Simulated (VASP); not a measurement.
# W (I4/mmm) in VASP: notebook, part 2 of 2

VASP 6.6.1. Earlier steps stand in the parts before.

## 5. Single point, LDA (16.18 Å³/atom)

INCAR reads:

```
SYSTEM = W
PREC = Accurate
ENCUT = 520
EDIFF = 1E-6
ISMEAR = 0
SIGMA = 0.15
LREAL = .FALSE.
LASPH = .TRUE.
NELM = 80
ALGO = Fast
ISIF = 2
LWAVE = .FALSE.
LCHARG = .FALSE.
NBANDS = 13
```

KPOINTS reads:

```
regular mesh
0
G
  22 22 22
  0 0 0
```

POSCAR reads:

```
W
1.0
    0.0000000000      2.1873287525      1.6908051257
    2.1873287525      0.0000000000      1.6908051257
    2.1873287525      2.1873287525      0.0000000000
W
1
Direct
    0.0000000000      0.0000000000      0.0000000000
```

Potentials or basis: VASP PAW LDA potentials, release 64 (W_sv).

The run is started by

```
$ cat potpaw_LDA.64/W_sv/POTCAR > POTCAR
$ mpirun -np 1 vasp_std > vasp.out
```

OUTCAR:

```text
SYSTEM = W
   PREC = Accurate
   ENCUT = 520
   EDIFF = 1E-6
   ISMEAR = 0
   LREAL = .FALSE.
   LASPH = .TRUE.
   NELM = 80
   ISIF = 2

 ion  position               nearest neighbor table
   1  0.000  0.000  0.000-

  LATTYP: Found a body centered tetragonal cell.
 ALAT       =     3.0933499872
 C/A-ratio  =     1.0931870837

  Lattice vectors:

 A1 = (   0.0000000000,  -2.1873287525,  -1.6908051257)
[... 565 lines left out ...]
     12      23.0897      0.00000
     13      28.4645      0.00000

 [... further k-points ...]

------------------------ aborting loop because EDIFF is reached ----------------------------------------

  FORCE on cell =-STRESS in cart. coord.  units (eV):
  Direction    XX          YY          ZZ          XY          YZ          ZX
  --------------------------------------------------------------------------------------
  -------------------------------------------------------------------------------------
  Total       -0.4253101     -0.4253101     -2.7870315      0.0000000      0.0000000      0.0000000
  in kB      -42.1176992    -42.1176992   -275.9947241      0.0000000      0.0000000      0.0000000
  external PRESSURE =    -120.0767075 kB  Pullay stress =       0.0000000 kB

 VOLUME and BASIS-vectors are now :
 -----------------------------------------------------------------------------
  energy-cutoff  :      520.00
  volume of cell :       16.18
      direct lattice vectors                 reciprocal lattice vectors
     0.000000000  2.187328753  1.690805126    -0.228589324  0.228589324  0.295717107
     2.187328753  0.000000000  1.690805126     0.228589324 -0.228589324  0.295717107
     2.187328753  2.187328753  0.000000000     0.228589324  0.228589324 -0.295717107

 POSITION                                       TOTAL-FORCE (eV/Angst)
 -----------------------------------------------------------------------------------
      0.00000      0.00000      0.00000         0.000000      0.000000      0.000000
 -----------------------------------------------------------------------------------
    total drift:                               -0.000000      0.000000      0.000000

  FREE ENERGIE OF THE ION-ELECTRON SYSTEM (eV)
  ---------------------------------------------------
  free  energy   TOTEN  =       -14.0035886562 eV

  energy  without entropy=      -13.9976075328  energy(sigma->0) =      -14.00059809
```

OSZICAR:

```text
N       E                     dE             d eps       ncg     rms          rms(c)
DAV:   1     0.835570155910E+02    0.83557E+02   -0.74592E+03 21843   0.122E+03
DAV:   2    -0.130500797266E+02   -0.96607E+02   -0.92822E+02 24444   0.316E+02
DAV:   3    -0.146994750499E+02   -0.16494E+01   -0.16431E+01 23804   0.398E+01
DAV:   4    -0.147063109084E+02   -0.68359E-02   -0.68357E-02 24184   0.283E+00
DAV:   5    -0.147063684447E+02   -0.57536E-04   -0.57536E-04 24054   0.246E-01    0.202E+01
RMM:   6    -0.141470622928E+02    0.55931E+00   -0.43487E-01 23592   0.587E+00    0.815E+00
RMM:   7    -0.140081667178E+02    0.13890E+00   -0.28277E-01 23763   0.468E+00    0.801E-01
RMM:   8    -0.140037175475E+02    0.44492E-02   -0.10742E-02 26921   0.114E+00    0.213E-01
RMM:   9    -0.140035860758E+02    0.13147E-03   -0.16526E-03 26361   0.479E-01    0.211E-02
RMM:  10    -0.140035926612E+02   -0.65854E-05   -0.21492E-04 28017   0.181E-01    0.137E-02
RMM:  11    -0.140035880505E+02    0.46107E-05   -0.62322E-05 26988   0.917E-02    0.691E-03
RMM:  12    -0.140035884740E+02   -0.42354E-06   -0.11266E-05 26347   0.424E-02    0.253E-03
RMM:  13    -0.140035886562E+02   -0.18222E-06   -0.19923E-06 19787   0.175E-02
   1 F= -.14003589E+02 E0= -.14000598E+02  d E =-.598112E-02
```

Run time: 1.8 min. Hardware: 1 thread of Intel Xeon Platinum 8488C (Sapphire Rapids), shared host; peak memory 0.27 GiB.

What came out:

```yaml
Free_energy: -14.0036 eV
Pressure: -12.0 GPa
Band_gap_on_the_k_mesh: zero (bands 7 and 8 overlap by 5.64 eV)
```

Caveat: the stress differs along the axes, from -28 to -4 GPa; spin-orbit coupling is left out, which moves the levels of the heavy elements.

## 6. Single point, LDA (16.18 Å³/atom)

INCAR reads:

```
SYSTEM = W
PREC = Accurate
ENCUT = 520
EDIFF = 1E-6
ISMEAR = 0
SIGMA = 0.15
LREAL = .False.
LASPH = .True.
NELM = 60
ALGO = Fast
ISIF = 2
LWAVE = .False.
LCHARG = .False.
NBANDS = 13
```

KPOINTS reads:

```
regular mesh
0
Gamma
  22 22 22
  0 0 0
```

POSCAR reads:

```
W
1.0
    0.0000000000      2.1500581717      1.7499323459
    2.1500581717      0.0000000000      1.7499323459
    2.1500581717      2.1500581717      0.0000000000
W
1
Direct
    0.0000000000      0.0000000000      0.0000000000
```

Potentials or basis: VASP PAW LDA potentials, release 64 (W_sv).

The run is started by

```
$ cat potpaw_LDA.64/W_sv/POTCAR > POTCAR
$ mpirun -np 1 vasp_std > vasp.out
```

Run time: 1.7 min. Hardware: 1 thread of Intel Xeon Platinum 8488C (Sapphire Rapids), shared host; peak memory 0.27 GiB.

The run converged. Its results:

```yaml
Free_energy: -13.9088 eV
Pressure: -10.6 GPa
Band_gap_on_the_k_mesh: zero (bands 7 and 8 overlap by 5.55 eV)
```

Stress tensor (GPa, compression positive):
```
 -0.77   0.00   0.00
  0.00  -0.77   0.00
  0.00   0.00 -30.39
```

Levels at points of the mesh, in eV from the Fermi level:
```csv
k point,band 3,band 4,band 5,band 6,band 7,band 8,band 9,band 10,band 11,band 12
"(0.00, 0.00, 0.00)",-37.56,-37.56,-9.40,-1.52,-1.52,0.08,0.88,2.95,13.18,15.62
"(0.50, 0.00, 0.00)",-37.89,-37.58,-6.10,-2.72,0.53,0.60,3.47,5.60,10.40,11.82
"(0.50, 0.50, 0.00)",-38.28,-38.28,-5.84,-5.43,4.69,5.27,5.27,5.84,9.50,9.50
"(0.50, 0.00, 0.50)",-38.04,-37.69,-6.07,-4.45,1.56,3.55,3.87,6.15,11.27,11.53
```

Caveat: the stress differs along the axes, from -30 to -1 GPa; spin-orbit coupling is left out, which moves the levels of the heavy elements.

## 7. The runs side by side

| cell | further INCAR settings | gap on the mesh (eV) | pressure (GPa) |
| --- | --- | --- | --- |
| a = 2.817, b = 2.817, c = 2.888 Å, angles 59.2, 59.2, 61.7°, 1 atom | ALGO = Fast; EDIFF = 1e-06; NBANDS = 13 | none | -7.8 |
| a = 2.930, b = 2.930, c = 2.696 Å, angles 62.6, 62.6, 54.8°, 1 atom | ALGO = Fast; EDIFF = 1e-07; NBANDS = 13 | none | -7.0 |
| a = 2.783, b = 2.783, c = 2.989 Å, angles 57.5, 57.5, 65.0°, 1 atom | ALGO = Fast; EDIFF = 1e-06; NBANDS = 13 | none | -9.3 |
| a = 2.765, b = 2.765, c = 3.093 Å, angles 56.0, 56.0, 68.0°, 1 atom | ALGO = Fast; EDIFF = 1e-06; NBANDS = 13 | none | -12.0 |
| a = 2.772, b = 2.772, c = 3.041 Å, angles 56.7, 56.7, 66.5°, 1 atom | ALGO = Fast; EDIFF = 1e-06; NBANDS = 13 | none | -10.6 |

Alike in all rows: task single point; level LDA; potentials or basis VASP PAW LDA potentials, release 64 (W_sv); no spin polarisation; k mesh 22 × 22 × 22; cutoff (eV) 520; smearing gaussian 0.15 eV.

Caveats: spin-orbit coupling is left out, which moves the levels of the heavy elements; the stress differs along the axes, from -18 to -3 GPa (at least some runs); the cell stands under tension (at least some runs); the stress differs along the axes, from -29 to 1 GPa (at least some runs); the stress differs along the axes, from -28 to -4 GPa (at least some runs); the stress differs along the axes, from -30 to -1 GPa (at least some runs).

Total energies depend on the potentials used, so only differences within one code and one set of settings carry meaning.
